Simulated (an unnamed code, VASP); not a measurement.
## Two plane-wave programs on In3SbTe2

INCAR

```
SYSTEM = In3SbTe2
PREC = Accurate
ENCUT = 520
EDIFF = 1E-6
ISMEAR = -1
SIGMA = 0.05
LREAL = .False.
LASPH = .True.
NELM = 60
ALGO = Normal
ISIF = 2
LWAVE = .False.
LCHARG = .True.
GGA = PE
LELF = .True.
LVHAR = .True.
NBANDS = 37
```

File KPOINTS:

```
regular mesh
0
Gamma
  7 7 7
  0 0 0
```

POSCAR

```
In3SbTe2
1.0
   -2.2807464322      3.1873310948      6.6405262330
    2.2807464322     -3.1873310948      6.6405262330
    2.2807464322      3.1873310948     -6.6405262330
Te Sb In
2 1 3
Direct
    0.8287300000      0.3287300000      0.5000000000
    0.1712700000      0.6712700000      0.5000000000
    0.5000000000      0.0000000000      0.5000000000
    0.3390380000      0.3390380000      0.0000000000
    0.6609620000      0.6609620000      0.0000000000
    0.0000000000      0.0000000000      0.0000000000
```

input.yaml

```yaml
crystal:
  lattice:
    - [-2.2807464322, 3.1873310948, 6.640526233]
    - [2.2807464322, -3.1873310948, 6.640526233]
    - [2.2807464322, 3.1873310948, -6.640526233]
  atoms:
    - { symbol: Te, position: [0.82873, 0.32873, 0.5] }
    - { symbol: Te, position: [0.17127, 0.67127, 0.5] }
    - { symbol: Sb, position: [0.5, 0.0, 0.5] }
    - { symbol: In, position: [0.339038, 0.339038, 0.0] }
    - { symbol: In, position: [0.660962, 0.660962, 0.0] }
    - { symbol: In, position: [0.0, 0.0, 0.0] }
hamiltonian:
  xc: pbe
  pseudopotentials: { kind: paw }
kpoints:
  mp_grid: { grid: [7, 7, 7] }
scf:
  occupations: { method: fermi_dirac, width: 0.05 }
output:
  forces: true
  stress: true
  eigenvalues: true
```

Alike in both runs: task single point; functional PBE; k mesh 7 × 7 × 7; occupations fermi-dirac, width 0.05 eV; no spin polarisation.

```csv
,VASP,unnamed code
version,VASP 6.6.1,unnamed code
potentials or method,"VASP PAW PBE potentials, release 64 (Te, Sb, In_d)",unnamed-code PAW
plane-wave cutoff (eV),520,420
valence electrons in the cell,56,86
```

```csv
,VASP,unnamed code,unnamed code less VASP
gap on the k mesh at the Fermi level (eV),none,none,-
pressure (GPa),-2.3,-2.3,+0.02
"traceless stress, the component that is largest in VASP (GPa)",0.65,0.65,+0.001
rms of the force components (eV/Å),0.031,0.031,-0.0003
```

Atom by atom the forces differ by 0.000 eV/Å (rms over components). A gap of «none» marks a metal or a gap that the smearing closes. VASP's potentials hold 56 valence electrons a cell and the unnamed code's 86, so a difference there can come from the potentials and not from the codes.

Spin-orbit coupling is off throughout.

Time and hardware:

- unnamed code: 22 s of wall time on 2 threads of an Intel Xeon at 2.7 GHz, started by `dft run input.yaml --threads 2 --pin off --max-ram 5120MiB --backend cpu --events-out ev --progress --plain --runs-dir out`.

Each run was timed once on a shared host, so it is rough. A time includes anything else that the run computed. The unnamed code was a development build.
